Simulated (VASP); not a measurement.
# NaSbH6 (Fm-3m) in VASP: single point with PBE

Aim: the single point of NaSbH6 with PBE.

Everything below comes from runs of VASP 6.6.1. Logs are shortened: lines on timing, memory, paths and dates and some standing lists are left out, and cuts for length are marked.

## (1) The cell of the first run

The structure is cubic, space group Fm-3m (No. 225). The conventional cell has a = 7.520 Å, b = 7.520 Å, c = 7.520 Å, α = 90.00°, β = 90.00°, γ = 90.00°. Within 2.2 Å of Sb (site symmetry m-3m) lie 6 H at 1.63 Å. Within 2.2 Å of H (site symmetry 4mm) lie 1 Sb at 1.63 Å and 1 Na at 2.13 Å. Na (site symmetry m-3m) has 6 H at 2.13 Å within 2.8 Å.

## (2) Single point, PBE

File POSCAR:

```
NaSbH6
1.0
    0.0000000000      3.7599010000      3.7599010000
    3.7599010000      0.0000000000      3.7599010000
    3.7599010000      3.7599010000      0.0000000000
Sb H Na
1 6 1
Direct
    0.0000000000      0.0000000000      0.0000000000
    0.7830000000      0.2170000000      0.2170000000
    0.2170000000      0.7830000000      0.2170000000
    0.2170000000      0.7830000000      0.7830000000
    0.7830000000      0.2170000000      0.7830000000
    0.2170000000      0.2170000000      0.7830000000
    0.7830000000      0.7830000000      0.2170000000
    0.5000000000      0.5000000000      0.5000000000
```

File INCAR.step1:

```
PREC     = Accurate       # precision mode
ENCUT    = 400            # plane-wave cutoff, eV
EDIFF    = 1E-6           # SCF threshold, eV
ISMEAR   = -1             # smearing method
SIGMA    = 0.1            # smearing width, eV
LREAL    = False          # projectors in reciprocal space
LASPH    = True           # aspherical terms in the spheres
NELM     = 120            # most SCF steps
ALGO     = Normal         # electronic algorithm
ISIF     = 2              # what is computed and relaxed
LWAVE    = False          # write WAVECAR
LCHARG   = True           # write CHGCAR
GGA      = PE             # functional
NBANDS   = 19             # bands
GGA_COMPAT= False        
NEDOS    = 2001           # points of the DOS
LORBIT   = 11             # projections on sites
```

File KPOINTS.step1:

```
regular mesh
0
Gamma
  6 6 6
```

File INCAR.step2:

```
PREC     = Accurate       # precision mode
ENCUT    = 400            # plane-wave cutoff, eV
EDIFF    = 1E-6           # SCF threshold, eV
ISMEAR   = -5             # smearing method
SIGMA    = 0.1            # smearing width, eV
LREAL    = False          # projectors in reciprocal space
LASPH    = True           # aspherical terms in the spheres
NELM     = 120            # most SCF steps
ALGO     = Normal         # electronic algorithm
ISIF     = 2              # what is computed and relaxed
LWAVE    = False          # write WAVECAR
LCHARG   = False          # write CHGCAR
GGA      = PE             # functional
LORBIT   = 11             # projections on sites
NEDOS    = 2001           # points of the DOS
ICHARG   = 11             # starting density
GGA_COMPAT= False
```

File KPOINTS.step2:

```
regular mesh
0
Gamma
  9 9 9
```

Potentials or basis: VASP PAW PBE potentials, release 64 (Sb, H, Na_pv).

On the command line:

```bash
$ cat potpaw_PBE.64/Sb/POTCAR potpaw_PBE.64/H/POTCAR potpaw_PBE.64/Na_pv/POTCAR > POTCAR
$ cp INCAR.step1 INCAR
$ cp KPOINTS.step1 KPOINTS
$ mpirun -np 1 vasp_std > vasp.out
$ cp INCAR.step2 INCAR
$ cp KPOINTS.step2 KPOINTS
$ mpirun -np 1 vasp_std > vasp.out
```

OUTCAR:

```text
PREC = Accurate
   ENCUT = 400
   EDIFF = 1E-6
   ISMEAR = -5
   LREAL = False
   LASPH = True
   NELM = 120
   ISIF = 2
   GGA = PE
   LORBIT = 11
   ICHARG = 11

 ion  position               nearest neighbor table
   1  0.000  0.000  0.000-   2 1.63   3 1.63   4 1.63   5 1.63   6 1.63   7 1.63
   2  0.783  0.217  0.217-   1 1.63
   3  0.217  0.783  0.217-   1 1.63
   4  0.217  0.783  0.783-   1 1.63
   5  0.783  0.217  0.783-   1 1.63
   6  0.217  0.217  0.783-   1 1.63
   7  0.783  0.783  0.217-   1 1.63
   8  0.500  0.500  0.500-

  LATTYP: Found a face centered cubic cell.
 ALAT       =     7.5198020000

  Lattice vectors:

 A1 = (   0.0000000000,   3.7599010000,   3.7599010000)
 A2 = (   3.7599010000,   0.0000000000,   3.7599010000)
 A3 = (   3.7599010000,   3.7599010000,   0.0000000000)

Analysis of symmetry for initial positions (statically):
=====================================================================
 Subroutine PRICEL returns:
 Original cell was already a primitive cell.

 Routine SETGRP: Setting up the symmetry group for a
 face centered cubic supercell.

 Subroutine GETGRP returns: Found 48 space group operations
 (whereof 48 operations were pure point group operations)
 out of a pool of 48 trial point group operations.

The static configuration has the point symmetry O_h .

Analysis of symmetry for dynamics (positions and initial velocities):
=====================================================================
 Subroutine PRICEL returns:
 Original cell was already a primitive cell.

 Routine SETGRP: Setting up the symmetry group for a
 face centered cubic supercell.

 Subroutine GETGRP returns: Found 48 space group operations
 (whereof 48 operations were pure point group operations)
 out of a pool of 48 trial point group operations.

The dynamic configuration has the point symmetry O_h .

 Subroutine INISYM returns: Found 48 space group operations
 (whereof 48 operations are pure point group operations),
 and found     1 'primitive' translations

----------------------------------------------------------------------------------------

                                     Primitive cell

  volume of cell :     106.3064

  direct lattice vectors                    reciprocal lattice vectors
     0.000000000  3.759901000  3.759901000    -0.132982225  0.132982225  0.132982225
     3.759901000  0.000000000  3.759901000     0.132982225 -0.132982225  0.132982225
     3.759901000  3.759901000  0.000000000     0.132982225  0.132982225 -0.132982225

  length of vectors
     5.317302987  5.317302987  5.317302987     0.230331970  0.230331970  0.230331970

  position of ions in fractional coordinates (direct lattice)
     0.000000000  0.000000000  0.000000000
     0.783000000  0.217000000  0.217000000
     0.217000000  0.783000000  0.217000000
     0.217000000  0.783000000  0.783000000
     0.783000000  0.217000000  0.783000000
     0.217000000  0.217000000  0.783000000
     0.783000000  0.783000000  0.217000000
     0.500000000  0.500000000  0.500000000

  ion indices of the primitive-cell ions
   primitive index   ion index
                 1           1
                 2           2
                 3           3
                 4           4
                 5           5
                 6           6
                 7           7
                 8           8

----------------------------------------------------------------------------------------

 KPOINTS: regular mesh

Automatic generation of k-mesh.
 Grid dimensions read from file:
 generate k-points for:    9    9    9

 Generating k-lattice:

  Cartesian coordinates                     Fractional coordinates (reciprocal lattice)
    -0.014775803  0.014775803  0.014775803     0.111111111  0.000000000  0.000000000
     0.014775803 -0.014775803  0.014775803     0.000000000  0.111111111  0.000000000
     0.014775803  0.014775803 -0.014775803     0.000000000  0.000000000  0.111111111

  Length of vectors
     0.025592441  0.025592441  0.025592441

  Shift w.r.t. Gamma in fractional coordinates (k-lattice)
     0.000000000  0.000000000  0.000000000

 TETIRR: Found    115 inequivalent tetrahedra from     4374

 Subroutine IBZKPT returns following result:
 ===========================================

 Found     35 irreducible k-points:

 Following reciprocal coordinates:
            Coordinates               Weight
  0.000000  0.000000  0.000000      1.000000
  0.111111  0.000000  0.000000      8.000000
  0.222222  0.000000  0.000000      8.000000
  0.333333  0.000000  0.000000      8.000000
  0.444444  0.000000  0.000000      8.000000
  0.111111  0.111111  0.000000      6.000000
[... 16 lines left out ...]
 -0.333333  0.333333  0.000000     12.000000
  0.444444  0.444444  0.000000      6.000000
 [... further k-points ...]
   k-points           NKPTS =     35   k-points in BZ     NKDIM =     35   number of bands    NBANDS=     14
   number of dos      NEDOS =   2001   number of ions     NIONS =      8
   total plane-waves  NPLWV =  46656
   dimension x,y,z NGX =    36 NGY =   36 NGZ =   36
   dimension x,y,z NGXF=    72 NGYF=   72 NGZF=   72
   ions per type =               1   6   1
   NGX,Y,Z   is equivalent  to a cutoff of  11.26, 11.26, 11.26 a.u.
   NGXF,Y,Z  is equivalent  to a cutoff of  22.51, 22.51, 22.51 a.u.
 SYSTEM =  unknown system
   PREC   = accura    normal or accurate (medium, high low for compatibility)
   ISTART =      0    job   : 0-new  1-cont  2-samecut
   ICHARG =     11    charge: 1-file 2-atom 10-const
   ISPIN  =      1    spin polarized calculation?
   LNONCOLLINEAR =      F non collinear calculations
   LSORBIT =      F    spin-orbit coupling
   LASPH  =      T    aspherical Exc in radial PAW
   ENCUT  =  400.0 eV  29.40 Ry    5.42 a.u.   8.67  8.67  8.67*2*pi/ulx,y,z
   NELM   =    120;   NELMIN=  2; NELMDL=  0     # of ELM steps
   EDIFF  = 0.1E-05   stopping-criterion for ELM
   LREAL  =      F    real-space projection
   EDIFFG = 0.1E-04   stopping-criterion for IOM
   NSW    =      0    number of steps for IOM
   IBRION =     -1    ionic relax: 0-MD 1-quasi-New 2-CG
   NFREE  =      0    steps in history (QN), initial steepest desc. (CG)
   ISIF   =      2    stress and relaxation
   ISYM   =      2    0-nonsym 1-usesym 2-fastsym
   POTIM  = 0.5000    time-step for ionic-motion
   TEBEG  =    0.0;   TEEND  =   0.0 temperature during run
   PSTRESS=    0.0 pullay stress
   NELECT =      18.0000    total number of electrons
   NUPDOWN=      -1.0000    fix difference up-down
   EMIN   =  10.00;   EMAX   =-10.00  energy-range for DOS
   EFERMI =   0.00;   METHOD = LEGACY
   ISMEAR =    -5;   SIGMA  =   0.10  broadening in eV -4-tet -1-fermi 0-gaus
   EFERMI_NEDOS =   21; number of points for ismear=-14 and -15
   IALGO  =     38    algorithm
   IMIX   =      4    mixing-type and parameters
     AMIX     =   0.40;   BMIX     =  1.00
     AMIX_MAG =   1.60;   BMIX_MAG =  1.00
  volume/ion in A,a.u.               =      13.29        89.67
  Fermi-wavevector in a.u.,A,eV,Ry     =   0.905689  1.711505 11.160494  0.820273
  Thomas-Fermi vector in A             =   2.029287
   LORBIT       =     11    0 simple, 1 ext, 2 COOP (PROOUT), +10 PAW based schemes
   GGA     = PE    functional components
   LHFCALC =     F    Hartree Fock is set to
   AEXX    =    0.0000 exact exchange contribution
   IVDW    =     0    specifies the selected vdW correction
   LEPSILON=     F    determine dielectric tensor
   LRPA    =     F    only Hartree local field effects (RPA)
 non-spin polarized calculation
 Fermi weights with tetrahedron method with Bloechl corrections
  energy-cutoff  :      400.00
  volume of cell :      106.31
 maximum number of plane-waves:      1948

 number of electron      18.0000013 magnetization

 Free energy of the ion-electron system (eV)
  ---------------------------------------------------
  ext. energy  EPLUGINS =         0.00000000
  ---------------------------------------------------
  free energy    TOTEN  =       -21.75092224 eV

  energy without entropy =      -21.75092224  energy(sigma->0) =      -21.75092224

 E-fermi :   0.1268     XC(G=0):  -6.9664

 val. band max:        0.1240296260   @ k =   0.4444   0.4444   0.0000
 cond. band min:       1.4580411019   @ k =   0.0000   0.0000   0.0000
 fundamental gap:      1.3340114758
 Fermi energy:         0.1268002220

 k-point     1 :       0.0000    0.0000    0.0000
  band No.  band energies     occupation
      1     -22.5979      2.00000
      2     -22.5979      2.00000
      3     -22.5979      2.00000
      4     -11.0859      2.00000
      5      -4.5681      2.00000
      6      -4.5681      2.00000
      7      -4.5681      2.00000
      8      -0.1037      2.00000
      9      -0.1037      2.00000
     10       1.4580      0.00000
     11       5.8141      0.00000
     12       5.8141      0.00000
     13       5.8141      0.00000
     14       6.4666      0.00000
[... 375 lines left out ...]
 k-point    24 :       0.4444    0.4444    0.0000
  band No.  band energies     occupation
      1     -22.5985      2.00000
      2     -22.5983      2.00000
      3     -22.5983      2.00000
      4     -10.8439      2.00000
      5      -5.1229      2.00000
      6      -4.8064      2.00000
      7      -4.8064      2.00000
      8      -1.6667      2.00000
      9       0.1240      2.00000
     10       4.4140      0.00000
     11       5.3371      0.00000
     12       6.8852      0.00000
     13       7.2986      0.00000
     14       7.2986      0.00000

 [... further k-points ...]

------------------------ aborting loop because EDIFF is reached ----------------------------------------

  FORCE on cell =-STRESS in cart. coord.  units (eV):
  Direction    XX          YY          ZZ          XY          YZ          ZX
  --------------------------------------------------------------------------------------
  -------------------------------------------------------------------------------------
  Total       10.2022080     10.2022080     10.2022080     -0.0000000      0.0000000     -0.0000000
  in kB      153.7607651    153.7607651    153.7607651     -0.0000000      0.0000000     -0.0000000
  external PRESSURE =     153.7607651 kB  Pullay stress =       0.0000000 kB

 VOLUME and BASIS-vectors are now :
 -----------------------------------------------------------------------------
  energy-cutoff  :      400.00
  volume of cell :      106.31
      direct lattice vectors                 reciprocal lattice vectors
     0.000000000  3.759901000  3.759901000    -0.132982225  0.132982225  0.132982225
     3.759901000  0.000000000  3.759901000     0.132982225 -0.132982225  0.132982225
     3.759901000  3.759901000  0.000000000     0.132982225  0.132982225 -0.132982225

 POSITION                                       TOTAL-FORCE (eV/Angst)
 -----------------------------------------------------------------------------------
      0.00000      0.00000      0.00000        -0.000000      0.000000      0.000000
      1.63180      3.75990      3.75990         2.724674      0.000000      0.000000
      3.75990      1.63180      3.75990        -0.000000      2.724674      0.000000
      5.88800      3.75990      3.75990        -2.724674      0.000000      0.000000
      3.75990      5.88800      3.75990        -0.000000     -2.724674      0.000000
      3.75990      3.75990      1.63180        -0.000000      0.000000      2.724674
      3.75990      3.75990      5.88800        -0.000000      0.000000     -2.724674
      3.75990      3.75990      3.75990         0.000000     -0.000000      0.000000
 -----------------------------------------------------------------------------------
    total drift:                                0.000000      0.000000      0.000000

  FREE ENERGIE OF THE ION-ELECTRON SYSTEM (eV)
  ---------------------------------------------------
  free  energy   TOTEN  =       -21.7509222365 eV

  energy  without entropy=      -21.7509222365  energy(sigma->0) =      -21.75092224

 total charge

# of ion       s       p       d       tot
------------------------------------------
    1        0.986   1.475   0.292   2.754
    2        0.614   0.010   0.000   0.625
    3        0.614   0.010   0.000   0.625
    4        0.614   0.010   0.000   0.625
    5        0.614   0.010   0.000   0.625
    6        0.614   0.010   0.000   0.625
    7        0.614   0.010   0.000   0.625
    8        0.067   5.993   0.000   6.060
--------------------------------------------------
tot          4.738   7.531   0.292  12.562
```

Run time: 53 s. Hardware: 1 thread of Intel Xeon (Emerald Rapids), shared host; peak memory 0.21 GiB.

What came out:

```yaml
Valence_electrons_inside_the_program's_atomic_spheres: Sb 2.75; H 0.62; Na 6.06
```

Levels at points of the mesh, in eV from the valence-band top:
```
           k point  band 5  band 6  band 7  band 8  band 9  band 10  band 11  band 12  band 13  band 14
(0.00, 0.00, 0.00)   -4.69   -4.69   -4.69   -0.23   -0.23     1.33     5.69     5.69     5.69     6.34
```

Caveat: spin-orbit coupling is left out, which moves the levels of the heavy elements.
